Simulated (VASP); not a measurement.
Set up this calculation in VASP 6.6.1, as the native input.

```
Task                   : single point
Functional             : r2SCAN
Potentials or basis    : VASP PAW PBE potentials, release 64 (Mo_sv, Se)
Cutoff                 : 520 eV
k mesh                 : 12 × 12 × 12
Occupations            : gaussian, width 0.1 eV
Spin                   : collinear spin
Starting moments       : [2.0, 0.0] μB
Hubbard terms          : Mo d U = 4.38 eV
Dipole correction      : no
Further INCAR settings : ALGO = Normal; EDIFF = 1e-06; NBANDS = 21
```

MoSe:

```
Mo Se
1.0
     3.43443    0.00000    0.00000
     0.00000    3.43443    0.00000
     0.00000    0.00000    3.43443
Mo Se
1 1
Cartesian
  0.0000 0.0000 0.0000
  1.7172 1.7172 1.7172
```

One way to write it, as run:

POSCAR

```
MoSe
1.0
    3.4344328526      0.0000000000      0.0000000000
    0.0000000000      3.4344328526      0.0000000000
    0.0000000000      0.0000000000      3.4344328526
Mo Se
1 1
Direct
    0.0000000000      0.0000000000      0.0000000000
    0.5000000000      0.5000000000      0.5000000000
```

INCAR.step1

```
PREC = Accurate ; ENCUT = 520
ISMEAR = 0 ; SIGMA = 0.1
LREAL = F ; LASPH = T
NELM = 150 ; ISPIN = 2
MAGMOM = 2 0 ; LMAXMIX = 4
LDAU = T ; LDAUTYPE = 2
LDAUL = 2 -1 ; LDAUU = 4.38 0
LDAUJ = 0 0 ; NBANDS = 21
GGA = PE ; ALGO = Normal
EDIFF = 1E-4 ; LWAVE = T
LCHARG = F
```

INCAR.step2

```
PREC = Accurate ; ENCUT = 520
EDIFF = 1E-6 ; ISMEAR = 0
SIGMA = 0.1 ; LREAL = F
LASPH = T ; NELM = 150
ALGO = Normal ; ISIF = 2
LWAVE = F ; LCHARG = T
ISPIN = 2 ; MAGMOM = 2 0
LORBIT = 11 ; LMAXMIX = 4
LDAU = T ; LDAUTYPE = 2
LDAUL = 2 -1 ; LDAUU = 4.38 0
LDAUJ = 0 0 ; LDAUPRINT = 1
METAGGA = R2SCAN ; LMIXTAU = T
LELF = T ; LVHAR = T
NBANDS = 21 ; ISTART = 1
```

KPOINTS

```
regular mesh
0
Gamma
  12 12 12
```

Potentials or basis: VASP PAW PBE potentials, release 64 (Mo_sv, Se).

Launch:

```bash
$ cat potpaw_PBE.64/Mo_sv/POTCAR potpaw_PBE.64/Se/POTCAR > POTCAR
$ cp INCAR.step1 INCAR
$ mpirun -np 1 vasp_std > vasp.out
$ cp INCAR.step2 INCAR
$ mpirun -np 1 vasp_std > vasp.out
```

It gave:

The pressure is 4.5 GPa. The band gap on the k mesh is zero (filled and empty bands overlap). The net moment is 4.00 μB per cell, the site moments are Mo +3.78; Se -0.24 μB and the valence electrons inside the program's atomic spheres are Mo 12.20; Se 3.89.

Caveat: the cell stands under pressure; the PAW data sets were made with another functional, which shifts forces and pressure a little.

Wall time 55 min on 1 thread of AMD EPYC 7R13 Processor (Zen 3) (shared host), peak memory 0.23 GiB.
